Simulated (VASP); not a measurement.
Set up this calculation in VASP 6.6.1, as the native input.

```yaml
Task: single point
Functional: LDA
Potentials_or_basis: VASP PAW LDA potentials, release 64 (Rh_pv)
Cutoff: 520 eV
k_mesh: 21 × 21 × 12
Occupations: gaussian, width 0.15 eV
Spin: collinear spin, ferromagnetic start
Starting_moments: "[0.25, 0.25] μB"
Fixed_moment: 0.5 μB
Dipole_correction: no
Further_INCAR_settings: ALGO = Normal; EDIFF = 1e-06; NBANDS = 26
```

The structure of Rh lies in POSCAR:

```
Rh
1.0
    2.4993152817      0.0000000000      0.0000000000
   -1.2496576408      2.1644705261      0.0000000000
    0.0000000000      0.0000000000      4.0242569993
Rh
2
Direct
    0.6666666667      0.3333333333      0.7500000000
    0.3333333333      0.6666666667      0.2500000000
```

This isn't the form of Rh at room conditions, which is fcc.

The input as run:

INCAR

```
SYSTEM = Rh
PREC     = Accurate       ! precision mode
ENCUT    = 520            ! plane-wave cutoff, eV
EDIFF    = 1E-6           ! SCF threshold, eV
ISMEAR   = 0              ! smearing method
SIGMA    = 0.15           ! smearing width, eV
LREAL    = .FALSE.        ! projectors in reciprocal space
LASPH    = .TRUE.         ! aspherical terms in the spheres
NELM     = 150            ! most SCF steps
ALGO     = Normal         ! electronic algorithm
ISIF     = 2              ! what is computed and relaxed
LWAVE    = .FALSE.        ! write WAVECAR
LCHARG   = .FALSE.        ! write CHGCAR
ISPIN    = 2              ! spin polarisation
MAGMOM   = 0.25 0.25      ! initial moments
LORBIT   = 11             ! projections on sites
NUPDOWN  = 0.5            ! fixed moment
LMAXMIX  = 4              ! l up to which the mixer works
GGA      = CA             ! functional
NBANDS   = 26             ! bands
```

KPOINTS

```
Automatic mesh
0
G
  21 21 12
  0 0 0
```

Potentials or basis: VASP PAW LDA potentials, release 64 (Rh_pv).

Command:

```bash
$ cat potpaw_LDA.64/Rh_pv/POTCAR > POTCAR
$ mpirun -np 1 vasp_std > vasp.out
```

Results of the run:

```yaml
Pressure: 105.3 GPa
Net_moment: 0.50 μB per cell
Site_moments: Rh +0.24 μB
Valence_electrons_inside_the_program's_atomic_spheres: Rh 14.36
```

Caveat: the cell stands under pressure; the total moment is fixed, so each spin has its own Fermi level and the state may be an excited one.

It took 6.3 min on 1 thread of Intel(R) Xeon(R) Processor (Emerald Rapids), on a shared host, peak memory 0.33 GiB.
